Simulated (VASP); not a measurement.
Write the native input for VASP 6.6.1 that does the following.

```
Task                   : relaxation of the atoms
Functional             : PBEsol
Potentials or basis    : VASP PAW PBE potentials, release 64 (Mg, O)
Cutoff                 : 520 eV
k mesh                 : 9 × 9 × 9
Occupations            : gaussian, width 0.02 eV
Spin                   : no spin polarisation
Dipole correction      : no
Further INCAR settings : ALGO = Normal; EDIFF = 1e-07; IBRION = 2; EDIFFG = -0.002; NSW = 60
```

The structure of MgO lies in POSCAR:

```
MgO
1.0
   -0.0189064053      2.1095454558      2.1095454558
    2.1095454558     -0.0189064053      2.1095454558
    2.1095454558      2.1095454558     -0.0189064053
Mg O
1 1
Direct
    0.0000000000      0.0000000000      0.0000000000
    0.5000000000      0.5000000000      0.5000000000
```

This cell differs from its parent crystal: strained cell.

These files were run (other wordings do the same):

INCAR

```
SYSTEM = MgO
ALGO     = Normal         ! electronic algorithm
EDIFF    = 1E-7           ! SCF threshold, eV
EDIFFG   = -0.002         ! ionic threshold
ENCUT    = 520            ! plane-wave cutoff, eV
GGA      = PS             ! functional
GGA_COMPAT= .FALSE.      
IBRION   = 2              ! ionic algorithm
ISIF     = 2              ! what is computed and relaxed
ISMEAR   = 0              ! smearing method
LASPH    = .TRUE.         ! aspherical terms in the spheres
LCHARG   = .FALSE.        ! write CHGCAR
LREAL    = .FALSE.        ! projectors in reciprocal space
LWAVE    = .FALSE.        ! write WAVECAR
NELM     = 120            ! most SCF steps
NELMIN   = 4            
NSW      = 60             ! ionic steps
PREC     = Accurate       ! precision mode
SIGMA    = 0.02           ! smearing width, eV
```

KPOINTS

```
k-points
0
G
  9 9 9
  0 0 0
```

Potentials or basis: VASP PAW PBE potentials, release 64 (Mg, O).

Command:

```sh
$ cat potpaw_PBE.64/Mg/POTCAR potpaw_PBE.64/O/POTCAR > POTCAR
$ mpirun -np 1 vasp_std > vasp.out
```

Results of the run:

```json
{
  "Pressure after relaxing": "-3.1 GPa",
  "Band gap on the k mesh": "4.39 eV"
}
```

Caveat: the cell differs from its parent crystal (strained cell); the PAW data sets were made with another functional, which shifts forces and pressure a little.

Wall time 8.4 s on 1 thread of Intel Xeon 8481C, with other jobs on the host, peak memory 0.15 GiB.
